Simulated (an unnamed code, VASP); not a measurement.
# H in VASP and in the unnamed code

```
H
1.0
     5.83150    0.00000    0.00000
    -2.91575    5.05023    0.00000
     0.00000    0.00000    4.28059
H
2
Cartesian
  0.0000 3.3668 1.0701
  2.9158 1.6834 3.2104
```

Alike in both runs: task single point; functional PBE; k mesh 6 × 6 × 6; occupations gaussian, width 0.05 eV; collinear spin.

```csv
,VASP,unnamed code
version,VASP 6.6.1,unnamed code
potentials or method,"VASP PAW PBE potentials, release 64 (H)","scalar-relativistic, plane waves, PAW"
plane-wave cutoff (eV),520,520
valence electrons in the cell,2,2
```

```csv
,VASP,unnamed code,unnamed code less VASP
gap on the k mesh at the Fermi level (eV),6.80,6.67,-0.131
least direct gap on the mesh (eV),7.16,6.67,-0.493
pressure (GPa),0.0,0.0,+0.03
net moment per atom (μB),1.00,1.00,0.000
size of the moment on the site where the two differ most (μB),0.38,0.96,+0.579
```

Site moments also hang on the region over which each program counts them. The unnamed code's warnings: band edge not confirmed under output density, nearly empty spin channel levels not settled.

Run times:

|  | VASP | unnamed code |
| --- | --- | --- |
| wall time | not given | 15 s |
| run on | 1 core | 1 thread |
| processor | AMD EPYC 9755 | Arm Neoverse V1 |
| launch command | `mpirun -np 1 vasp_std > vasp.out` | `dft run input.yaml --threads 1 --pin off --max-ram 2048MiB --backend cpu --events-out ev --progress --plain --runs-dir out` |

Each run was timed once on a shared host, so it is rough. A run may also have computed things that aren't shown. The unnamed code was a development build. These times show the scale of the cost.
